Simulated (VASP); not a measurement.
# BC63 (a cell with a defect) in VASP: notebook, part 2 of 2

VASP 6.6.1. Earlier steps stand in the parts before.

### Step 3. Single point, PBEsol

Contents of INCAR:

```
ALGO = Normal
EDIFF = 1E-6
ENCUT = 520
GGA = PS
GGA_COMPAT = F
ISIF = 2
ISMEAR = -1
ISYM = 0
LASPH = T
LCHARG = F
LREAL = Auto
LWAVE = F
NBANDS = 166
NELECT = 256.0
NELM = 120
PREC = Accurate
SIGMA = 0.05
```

Contents of KPOINTS:

```
Automatic mesh
0
Gamma
  1 1 1
  0.25 0.25 0.25
```

Contents of POSCAR:

```
BC63
1.0
    7.1076060000      0.0000000000      0.0000000000
    0.0000000000      7.1076060000      0.0000000000
    0.0000000000      0.0000000000      7.1076060000
C B
63 1
Direct
    0.9995430000      0.0001340000      0.0000110000
    0.9995180000      0.0001060000      0.5001010000
    0.9995190000      0.5002250000      0.9999820000
    0.9995500000      0.5001410000      0.5000130000
    0.4996270000      0.0001090000      0.9999820000
    0.4995440000      0.0001450000      0.5000160000
    0.4995430000      0.5001430000      0.0000220000
    0.1249760000      0.1255760000      0.1254540000
    0.1241840000      0.1247740000      0.6248480000
    0.1241850000      0.6249710000      0.1246490000
    0.1250670000      0.6252350000      0.6251100000
    0.6243760000      0.1247820000      0.1246590000
    0.6246400000      0.1256550000      0.6251090000
    0.6246370000      0.6252330000      0.1255300000
    0.6277260000      0.6283260000      0.6281970000
    0.2497070000      0.2503040000      0.0002860000
    0.2490490000      0.2496470000      0.5013640000
    0.2496380000      0.7500580000      0.9998290000
    0.2488590000      0.7508290000      0.4987410000
    0.7494560000      0.2502380000      0.9998310000
    0.7502370000      0.2494510000      0.4987450000
    0.7493970000      0.7499850000      0.0000980000
    0.7499940000      0.7505840000      0.5012420000
    0.3749980000      0.3756000000      0.1256740000
    0.3717340000      0.3723310000      0.6285650000
    0.3751770000      0.8760390000      0.1246400000
    0.3748560000      0.8750890000      0.6250920000
    0.8754410000      0.3757780000      0.1246480000
    0.8744990000      0.3754510000      0.6250890000
    0.8746040000      0.8751970000      0.1253420000
    0.8752500000      0.8758420000      0.6247670000
    0.2497100000      0.0004100000      0.2501800000
    0.2496350000      0.9999540000      0.7499290000
    0.2490560000      0.5014910000      0.2495240000
    0.2488580000      0.4988690000      0.7507100000
    0.7494560000      0.9999530000      0.2501040000
    0.7493970000      0.0002210000      0.7498620000
    0.7502440000      0.4988770000      0.2493220000
    0.7499870000      0.5013710000      0.7504560000
    0.3750000000      0.1257980000      0.3754720000
    0.3751760000      0.1247670000      0.8759160000
    0.3717410000      0.6286910000      0.3722070000
    0.3748560000      0.6252210000      0.8749710000
    0.8754400000      0.1247740000      0.3756480000
    0.8746040000      0.1254690000      0.8750760000
    0.8745030000      0.6252160000      0.3753250000
    0.8752460000      0.6248910000      0.8757120000
    0.9998160000      0.2503060000      0.2501780000
    0.9993630000      0.2502320000      0.7499270000
    0.9993610000      0.7500510000      0.2501040000
    0.9996360000      0.7499850000      0.7498600000
    0.5008900000      0.2496500000      0.2495250000
    0.4982710000      0.2494470000      0.7507140000
    0.4982720000      0.7508380000      0.2493190000
    0.5007770000      0.7505720000      0.7504490000
    0.1252050000      0.3755990000      0.3754690000
    0.1241770000      0.3757690000      0.8759100000
    0.1241780000      0.8760330000      0.3756450000
    0.1248780000      0.8751950000      0.8750730000
    0.6280890000      0.3723550000      0.3722230000
    0.6246180000      0.3754530000      0.8749710000
    0.6246210000      0.8750950000      0.3753230000
    0.6243010000      0.8758300000      0.8757070000
    0.4993040000      0.4998890000      0.4997600000
```

Potentials or basis: VASP PAW PBE potentials, release 64 (C, B).

Launch:

```sh
$ cat potpaw_PBE.64/C/POTCAR potpaw_PBE.64/B/POTCAR > POTCAR
$ mpirun -np 1 vasp_std > vasp.out
```

It took 5.8 min on 1 thread of Intel Xeon 8481C, shared host; peak memory 0.46 GiB.

It converged, with:

```yaml
Free_energy: -602.4912 eV
Largest_force: 0.213 eV/Å
```

Forces in eV/Å, atoms in the order of the input:
```
C    0.069  0.064  0.064
C    0.070  0.065  0.032
C    0.071  0.032  0.067
C    0.072  0.061  0.063
C    0.035  0.064  0.065
C    0.068  0.065  0.062
C    0.068  0.061  0.066
C   -0.060 -0.065 -0.066
C   -0.062 -0.060 -0.059
C   -0.061 -0.058 -0.061
C   -0.065 -0.063 -0.059
C   -0.057 -0.062 -0.064
C   -0.059 -0.068 -0.057
C   -0.057 -0.059 -0.065
C   -0.074 -0.081 -0.081
C    0.058  0.058  0.057
C    0.041  0.043  0.069
C    0.061  0.060  0.067
C    0.079  0.055  0.071
C    0.060  0.062  0.068
C    0.052  0.081  0.070
C    0.057  0.061  0.063
C    0.079  0.086  0.041
C   -0.069 -0.070 -0.070
C   -0.076 -0.081 -0.110
C   -0.053 -0.062 -0.070
C   -0.052 -0.074 -0.062
C   -0.062 -0.055 -0.071
C   -0.070 -0.055 -0.058
C   -0.064 -0.064 -0.058
C   -0.046 -0.048 -0.056
C    0.058  0.056  0.057
C    0.061  0.065  0.063
C    0.040  0.070  0.042
C    0.080  0.070  0.054
C    0.062  0.068  0.064
C    0.057  0.064  0.059
C    0.049  0.071  0.081
C    0.080  0.042  0.085
C   -0.071 -0.070 -0.070
C   -0.054 -0.068 -0.064
C   -0.080 -0.110 -0.083
C   -0.055 -0.063 -0.075
C   -0.062 -0.070 -0.056
C   -0.063 -0.057 -0.066
C   -0.072 -0.058 -0.056
C   -0.046 -0.055 -0.048
C    0.062  0.059  0.058
C    0.070  0.064  0.062
C    0.072  0.064  0.064
C    0.072  0.062  0.061
C    0.067  0.046  0.043
C    0.066  0.080  0.053
C    0.067  0.052  0.080
C    0.036  0.088  0.087
C   -0.074 -0.065 -0.064
C   -0.069 -0.054 -0.063
C   -0.071 -0.064 -0.053
C   -0.062 -0.062 -0.057
C   -0.110 -0.082 -0.082
C   -0.063 -0.051 -0.065
C   -0.062 -0.066 -0.051
C   -0.056 -0.044 -0.045
B    0.118  0.124  0.125
```

Levels at points of the mesh, in eV from the Fermi level:
```csv
k point,band 124,band 125,band 126,band 127,band 128,band 129,band 130,band 131,band 132,band 133
"(0.25, 0.25, 0.25)",-2.40,-2.40,-2.25,-1.36,-1.36,3.89,3.89,3.96,4.19,4.19
```

Caveat: the cell carries a net charge on a neutralising background, which shifts energy and pressure; the cell is charged against a uniform background, so pressure and absolute levels hang on convention; the PAW data sets were made with another functional, which shifts forces and pressure a little.
